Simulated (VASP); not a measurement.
# B3As4 (P6_3/m) in VASP: single point with PBE

Aim: the single point of B3As4 with PBE.

All numbers are computed with VASP 6.6.1; they aren't measurements. Logs are shortened: lines on timing, memory, paths and dates and some standing lists are left out, and cuts for length are marked.

## (1) The cell of the first run

It takes space group P6_3/m (No. 176, hexagonal). The conventional cell has a = 9.051 Å, b = 9.051 Å, c = 3.363 Å, α = 90.00°, β = 90.00°, γ = 120.00°. Within 2.7 Å of B (site symmetry m) lie 4 As at 2.05 to 2.08 Å. Within 2.7 Å of As (site symmetry m) lie 3 B at 2.05 to 2.08 Å. As (site symmetry -6) has 3 B at 2.08 Å within 2.8 Å.

## (2) Single point, PBE

File INCAR:

```
SYSTEM = B3As4
PREC = Accurate ; ENCUT = 500
EDIFF = 1E-6 ; ISMEAR = 0
SIGMA = 0.2 ; LREAL = .FALSE.
LASPH = .TRUE. ; NELM = 120
ALGO = Normal ; ISIF = 2
LWAVE = .FALSE. ; LCHARG = .TRUE.
GGA = PE ; LELF = .TRUE.
LVHAR = .TRUE. ; NBANDS = 42
GGA_COMPAT = .FALSE.
```

File KPOINTS:

```
regular mesh
0
G
  2 2 5
  0 0 0
```

File POSCAR:

```
B3As4
1.0
    9.0507124781      0.0000000000      0.0000000000
   -4.5253562391      7.8381469284      0.0000000000
    0.0000000000      0.0000000000      3.3634363572
B As
6 8
Direct
    0.8178767802      0.2197655897      0.7500000000
    0.7802344103      0.5981111905      0.7500000000
    0.4018888095      0.1821232198      0.7500000000
    0.5981111905      0.8178767802      0.2500000000
    0.1821232198      0.7802344103      0.2500000000
    0.2197655897      0.4018888095      0.2500000000
    0.9620482642      0.3260018932      0.2500000000
    0.6739981068      0.6360463710      0.2500000000
    0.3639536290      0.0379517358      0.2500000000
    0.6666666667      0.3333333333      0.7500000000
    0.6360463710      0.9620482642      0.7500000000
    0.0379517358      0.6739981068      0.7500000000
    0.3260018932      0.3639536290      0.7500000000
    0.3333333333      0.6666666667      0.2500000000
```

Potentials or basis: VASP PAW PBE potentials, release 64 (B, As).

Run with:

```bash
$ cat potpaw_PBE.64/B/POTCAR potpaw_PBE.64/As/POTCAR > POTCAR
$ mpirun -np 1 vasp_std > vasp.out
```

OUTCAR:

```text
SYSTEM = B3As4
   PREC = Accurate
   ENCUT = 500
   EDIFF = 1E-6
   ISMEAR = 0
   LREAL = .FALSE.
   LASPH = .TRUE.
   NELM = 120
   ISIF = 2
   GGA = PE

 ion  position               nearest neighbor table
   1  0.818  0.220  0.750-   7 2.05   7 2.05  11 2.08  10 2.08
   2  0.780  0.598  0.750-   8 2.05   8 2.05  12 2.08  10 2.08
   3  0.402  0.182  0.750-   9 2.05   9 2.05  13 2.08  10 2.08
   4  0.598  0.818  0.250-  11 2.05  11 2.05   8 2.08  14 2.08
   5  0.182  0.780  0.250-  12 2.05  12 2.05   9 2.08  14 2.08
   6  0.220  0.402  0.250-  13 2.05  13 2.05   7 2.08  14 2.08
   7  0.962  0.326  0.250-   1 2.05   1 2.05   6 2.08
   8  0.674  0.636  0.250-   2 2.05   2 2.05   4 2.08
   9  0.364  0.038  0.250-   3 2.05   3 2.05   5 2.08
  10  0.667  0.333  0.750-   1 2.08   3 2.08   2 2.08
  11  0.636  0.962  0.750-   4 2.05   4 2.05   1 2.08
  12  0.038  0.674  0.750-   5 2.05   5 2.05   2 2.08
  13  0.326  0.364  0.750-   6 2.05   6 2.05   3 2.08
  14  0.333  0.667  0.250-   5 2.08   4 2.08   6 2.08

  LATTYP: Found a hexagonal cell.
 ALAT       =     9.0507124781
 C/A-ratio  =     0.3716211696

  Lattice vectors:

 A1 = (   9.0507124781,   0.0000000000,   0.0000000000)
 A2 = (  -4.5253562391,   7.8381469284,   0.0000000000)
 A3 = (   0.0000000000,   0.0000000000,   3.3634363572)

Analysis of symmetry for initial positions (statically):
=====================================================================
 Subroutine PRICEL returns:
 Original cell was already a primitive cell.

 Routine SETGRP: Setting up the symmetry group for a
 hexagonal supercell.

 Subroutine GETGRP returns: Found 12 space group operations
 (whereof  6 operations were pure point group operations)
 out of a pool of 24 trial point group operations.

The static configuration has the point symmetry S_6 .
 The point group associated with its full space group is C_6h.

Analysis of symmetry for dynamics (positions and initial velocities):
=====================================================================
 Subroutine PRICEL returns:
 Original cell was already a primitive cell.

 Routine SETGRP: Setting up the symmetry group for a
 hexagonal supercell.

 Subroutine GETGRP returns: Found 12 space group operations
 (whereof  6 operations were pure point group operations)
 out of a pool of 24 trial point group operations.

The dynamic configuration has the point symmetry S_6 .
 The point group associated with its full space group is C_6h.

 Subroutine INISYM returns: Found 12 space group operations
 (whereof  6 operations are pure point group operations),
 and found     1 'primitive' translations

----------------------------------------------------------------------------------------

                                     Primitive cell

  volume of cell :     238.6049

  direct lattice vectors                    reciprocal lattice vectors
     9.050712478  0.000000000  0.000000000     0.110488539  0.063790588  0.000000000
    -4.525356239  7.838146928  0.000000000     0.000000000  0.127581176  0.000000000
     0.000000000  0.000000000  3.363436357     0.000000000  0.000000000  0.297314976

  length of vectors
     9.050712478  9.050712478  3.363436357     0.127581176  0.127581176  0.297314976

  position of ions in fractional coordinates (direct lattice)
     0.817876780  0.219765590  0.750000000
     0.780234410  0.598111190  0.750000000
     0.401888810  0.182123220  0.750000000
     0.598111190  0.817876780  0.250000000
     0.182123220  0.780234410  0.250000000
     0.219765590  0.401888810  0.250000000
     0.962048264  0.326001893  0.250000000
     0.673998107  0.636046371  0.250000000
     0.363953629  0.037951736  0.250000000
     0.666666667  0.333333333  0.750000000
     0.636046371  0.962048264  0.750000000
     0.037951736  0.673998107  0.750000000
     0.326001893  0.363953629  0.750000000
     0.333333333  0.666666667  0.250000000

  ion indices of the primitive-cell ions
   primitive index   ion index
                 1           1
                 2           2
                 3           3
                 4           4
                 5           5
                 6           6
                 7           7
                 8           8
                 9           9
                10          10
                11          11
                12          12
                13          13
                14          14

----------------------------------------------------------------------------------------

 KPOINTS: regular mesh

Automatic generation of k-mesh.
 Grid dimensions read from file:
 generate k-points for:    2    2    5

 Generating k-lattice:

  Cartesian coordinates                     Fractional coordinates (reciprocal lattice)
     0.055244270  0.031895294  0.000000000     0.500000000  0.000000000  0.000000000
     0.000000000  0.063790588  0.000000000     0.000000000  0.500000000  0.000000000
     0.000000000  0.000000000  0.059462995     0.000000000  0.000000000  0.200000000

  Length of vectors
     0.063790588  0.063790588  0.059462995

  Shift w.r.t. Gamma in fractional coordinates (k-lattice)
     0.000000000  0.000000000  0.000000000

 Subroutine IBZKPT returns following result:
 ===========================================

 Found      6 irreducible k-points:

 Following reciprocal coordinates:
            Coordinates               Weight
  0.000000  0.000000  0.000000      1.000000
  0.500000  0.000000  0.000000      3.000000
  0.000000  0.000000  0.200000      2.000000
  0.500000  0.000000  0.200000      6.000000
  0.000000  0.000000  0.400000      2.000000
  0.500000  0.000000  0.400000      6.000000
   k-points           NKPTS =      6   k-points in BZ     NKDIM =      6   number of bands    NBANDS=     42
   number of dos      NEDOS =    301   number of ions     NIONS =     14
   total plane-waves  NPLWV = 137200
   dimension x,y,z NGX =    70 NGY =   70 NGZ =   28
   dimension x,y,z NGXF=   140 NGYF=  140 NGZF=   56
   ions per type =               6   8
   NGX,Y,Z   is equivalent  to a cutoff of  12.86, 12.86, 13.84 a.u.
   NGXF,Y,Z  is equivalent  to a cutoff of  25.72, 25.72, 27.68 a.u.
 SYSTEM =  B3As4
   PREC   = accura    normal or accurate (medium, high low for compatibility)
   ISTART =      0    job   : 0-new  1-cont  2-samecut
   ICHARG =      2    charge: 1-file 2-atom 10-const
   ISPIN  =      1    spin polarized calculation?
   LNONCOLLINEAR =      F non collinear calculations
   LSORBIT =      F    spin-orbit coupling
   LASPH  =      T    aspherical Exc in radial PAW
   ENCUT  =  500.0 eV  36.75 Ry    6.06 a.u.  16.50 16.50  6.13*2*pi/ulx,y,z
   NELM   =    120;   NELMIN=  2; NELMDL= -5     # of ELM steps
   EDIFF  = 0.1E-05   stopping-criterion for ELM
   LREAL  =      F    real-space projection
   EDIFFG = 0.1E-04   stopping-criterion for IOM
   NSW    =      0    number of steps for IOM
   IBRION =     -1    ionic relax: 0-MD 1-quasi-New 2-CG
   NFREE  =      0    steps in history (QN), initial steepest desc. (CG)
   ISIF   =      2    stress and relaxation
   ISYM   =      2    0-nonsym 1-usesym 2-fastsym
   POTIM  = 0.5000    time-step for ionic-motion
   TEBEG  =    0.0;   TEEND  =   0.0 temperature during run
   PSTRESS=    0.0 pullay stress
   NELECT =      58.0000    total number of electrons
   NUPDOWN=      -1.0000    fix difference up-down
   EMIN   =  10.00;   EMAX   =-10.00  energy-range for DOS
   EFERMI =   0.00;   METHOD = LEGACY
   ISMEAR =     0;   SIGMA  =   0.20  broadening in eV -4-tet -1-fermi 0-gaus
   EFERMI_NEDOS =   21; number of points for ismear=-14 and -15
   IALGO  =     38    algorithm
   IMIX   =      4    mixing-type and parameters
     AMIX     =   0.40;   BMIX     =  1.00
     AMIX_MAG =   1.60;   BMIX_MAG =  1.00
  volume/ion in A,a.u.               =      17.04       115.01
  Fermi-wavevector in a.u.,A,eV,Ry     =   1.021702  1.930737 14.202789  1.043876
  Thomas-Fermi vector in A             =   2.155341
   LORBIT       =      0    0 simple, 1 ext, 2 COOP (PROOUT), +10 PAW based schemes
   GGA     = PE    functional components
   LHFCALC =     F    Hartree Fock is set to
   AEXX    =    0.0000 exact exchange contribution
   IVDW    =     0    specifies the selected vdW correction
   LEPSILON=     F    determine dielectric tensor
   LRPA    =     F    only Hartree local field effects (RPA)
 non-spin polarized calculation
 Gauss-broadening in eV      SIGMA  =   0.20
  energy-cutoff  :      500.00
  volume of cell :      238.60
 maximum number of plane-waves:      6078
 NGX is ok and might be reduce to    70

 number of electron      58.0000003 magnetization

 Free energy of the ion-electron system (eV)
  ---------------------------------------------------
  ext. energy  EPLUGINS =         0.00000000
  ---------------------------------------------------
  free energy    TOTEN  =       -72.59051332 eV

  energy without entropy =      -72.44870179  energy(sigma->0) =      -72.51960756

 E-fermi :   4.3653     XC(G=0):  -9.6136

 val. band max:        4.3437058968   @ k =   0.5000   0.0000   0.4000
 cond. band min:       4.4173930257   @ k =   0.5000   0.0000   0.4000
 fundamental gap:      0.0736871290
 Fermi energy:         4.3653420065

 k-point     1 :       0.0000    0.0000    0.0000
  band No.  band energies     occupation
      1     -10.4368      2.00000
      2      -8.9048      2.00000
      3      -8.6379      2.00000
      4      -8.6379      2.00000
      5      -8.5126      2.00000
      6      -8.5126      2.00000
[... 253 lines left out ...]
     40       8.9642      0.00000
     41       9.0930      0.00000
 [bands above 41 left out]

------------------------ aborting loop because EDIFF is reached ----------------------------------------

  FORCE on cell =-STRESS in cart. coord.  units (eV):
  Direction    XX          YY          ZZ          XY          YZ          ZX
  --------------------------------------------------------------------------------------
  -------------------------------------------------------------------------------------
  Total        0.9402851      0.9402851      0.4677062     -0.0000004      0.0000000      0.0000000
  in kB        6.3137989      6.3137989      3.1405397     -0.0000025      0.0000000      0.0000000
  external PRESSURE =       5.2560458 kB  Pullay stress =       0.0000000 kB

 VOLUME and BASIS-vectors are now :
 -----------------------------------------------------------------------------
  energy-cutoff  :      500.00
  volume of cell :      238.60
      direct lattice vectors                 reciprocal lattice vectors
     9.050712478  0.000000000  0.000000000     0.110488539  0.063790588  0.000000000
    -4.525356239  7.838146928  0.000000000     0.000000000  0.127581176  0.000000000
     0.000000000  0.000000000  3.363436357     0.000000000  0.000000000  0.297314976

 POSITION                                       TOTAL-FORCE (eV/Angst)
 -----------------------------------------------------------------------------------
      6.40785      1.72255      2.52258         0.005261     -0.027114      0.000000
      4.35501      4.68808      2.52258         0.020851      0.018113      0.000000
      2.81321      1.42751      2.52258        -0.026112      0.009001     -0.000000
      1.71215      6.41064      0.84086         0.026112     -0.009001     -0.000000
     -1.88249      6.11559      0.84086        -0.005261      0.027114     -0.000000
      0.17035      3.15006      0.84086        -0.020851     -0.018113     -0.000000
      7.23195      2.55525      0.84086         0.006398      0.025720     -0.000000
      3.22183      4.98542      0.84086        -0.025473     -0.007319      0.000000
      3.12229      0.29747      0.84086         0.019075     -0.018400      0.000000
      4.52536      2.61272      2.52258        -0.000000      0.000000      0.000000
      1.40306      7.54068      2.52258        -0.019075      0.018400     -0.000000
     -2.70659      5.28290      2.52258        -0.006398     -0.025720     -0.000000
      1.30353      2.85272      2.52258         0.025473      0.007319      0.000000
     -0.00000      5.22543      0.84086        -0.000000      0.000000     -0.000000
 -----------------------------------------------------------------------------------
    total drift:                               -0.000000     -0.000000     -0.000000

  FREE ENERGIE OF THE ION-ELECTRON SYSTEM (eV)
  ---------------------------------------------------
  free  energy   TOTEN  =       -72.5905133200 eV

  energy  without entropy=      -72.4487017901  energy(sigma->0) =      -72.51960756
```

It took 1.9 min on 1 thread of Intel Xeon (Emerald Rapids), shared host; peak memory 0.37 GiB.

Results:

```
Free energy            : -72.5905 eV
Pressure               : 0.5 GPa
Largest force          : 0.028 eV/Å
Band gap on the k mesh : zero (bands 29 and 30 overlap by 1.64 eV)
```

Forces on the atoms (eV/Å):
```
B    0.005 -0.027  0.000
B    0.021  0.018  0.000
B   -0.026  0.009  0.000
B    0.026 -0.009  0.000
B   -0.005  0.027  0.000
B   -0.021 -0.018  0.000
As   0.006  0.026  0.000
As  -0.025 -0.007  0.000
As   0.019 -0.018  0.000
As   0.000  0.000  0.000
As  -0.019  0.018  0.000
As  -0.006 -0.026  0.000
As   0.025  0.007  0.000
As   0.000  0.000  0.000
```

Caveat: the k points lie up to 0.40 Å⁻¹ apart, too coarse for converged energies and pressures of a metal.

The gap in the log of VASP goes by the Fermi energy; the results here count the filled bands.